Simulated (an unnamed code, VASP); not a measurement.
YN: VASP beside the unnamed code

The input INCAR:

```
PREC = Accurate
ENCUT = 520
EDIFF = 1E-6
ISMEAR = 0
SIGMA = 0.1
LREAL = False
LASPH = True
NELM = 100
ALGO = Normal
ISIF = 2
LWAVE = False
LCHARG = False
GGA = PE
NBANDS = 33
```

The input KPOINTS:

```
regular mesh
0
Gamma
  6 6 12
```

File POSCAR:

```
YN
1.0
    5.7680386661      0.0000000000      0.0000000000
   -2.8840193330      4.9952680148      0.0000000000
    0.0000000000      0.0000000000      3.3552377847
Y N
3 3
Direct
    0.0000000000      0.0000000000      0.0000000000
    0.3333333333      0.6666666667      0.5000000000
    0.6666666667      0.3333333333      0.5000000000
    0.5000000000      0.0000000000      0.0000000000
    0.5000000000      0.5000000000      0.0000000000
    0.0000000000      0.5000000000      0.0000000000
```

Input for the unnamed code:

```yaml
crystal:
  lattice:
    - [5.7680386661, 0.0, 0.0]
    - [-2.884019333, 4.9952680148, 0.0]
    - [0.0, 0.0, 3.3552377847]
  atoms:
    - { symbol: "Y", position: [0.0, 0.0, 0.0] }
    - { symbol: "Y", position: [0.3333333333, 0.6666666667, 0.5] }
    - { symbol: "Y", position: [0.6666666667, 0.3333333333, 0.5] }
    - { symbol: "N", position: [0.5, 0.0, 0.0] }
    - { symbol: "N", position: [0.5, 0.5, 0.0] }
    - { symbol: "N", position: [0.0, 0.5, 0.0] }
basis:
  ecutwfc: 420
kpoints:
  mp_grid: { grid: [6, 6, 12] }
  band_path:
    path:
      - [[0.0, 0.0, 0.0], [0.5, 0.0, 0.0], [0.33333333, 0.33333333, 0.0], [0.0, 0.0, 0.0], [0.0, 0.0, 0.5], [0.5, 0.0, 0.5], [0.33333333, 0.33333333, 0.5], [0.0, 0.0, 0.5]]
      - [[0.5, 0.0, 0.5], [0.5, 0.0, 0.0]]
      - [[0.33333333, 0.33333333, 0.5], [0.33333333, 0.33333333, 0.0]]
    npoints: 14
hamiltonian:
  xc: pbe
scf:
  occupations: { method: gaussian, width: 0.1 }
  n_extra_bands: 15
output:
  forces: true
  stress: true
  eigenvalues: true
  populations: true
  dos: { projected: true, de: 0.02, nscf_kmesh: { grid: [8, 8, 15] } }
  bader: true
  write_density: true
  write_potential: true
  elf: true
  volumetric_format: npy
```

Alike in both runs: task single point; functional PBE; k mesh 6 × 6 × 12; occupations gaussian, width 0.1 eV; no spin polarisation.

|  | VASP | unnamed code |
| --- | --- | --- |
| version | VASP 6.6.1 | unnamed code |
| potentials or method | VASP PAW PBE potentials, release 64 (Y_sv, N), cutoff 520 eV | scalar-relativistic, plane waves, PAW |
| valence electrons in the cell | 48 | 48 |

```tsv
	VASP	unnamed code	unnamed code less VASP
gap on the k mesh at the Fermi level (eV)	none	none	-
pressure (GPa)	-0.2	0.0	+0.14
```

A gap of «none» marks a metal or a gap that the smearing closes. With one functional, cell and mesh, what is left measures potentials, basis and numerics.

How long it took:

|  | VASP | unnamed code |
| --- | --- | --- |
| wall time | not given | 57 s |
| run on | 1 core | 1 thread |
| processor | AMD EPYC 7R43 (Zen 3) | Arm Neoverse V1 |
| launch command | `mpirun -np 1 vasp_std > vasp.out` | `dft run input.yaml --threads 1 --pin off --max-ram 2048MiB --backend cpu --events-out ev --progress --plain --runs-dir out` |

Each run was timed once on a shared host, so it is rough. A time includes anything else that the run computed. The unnamed code was a development build.
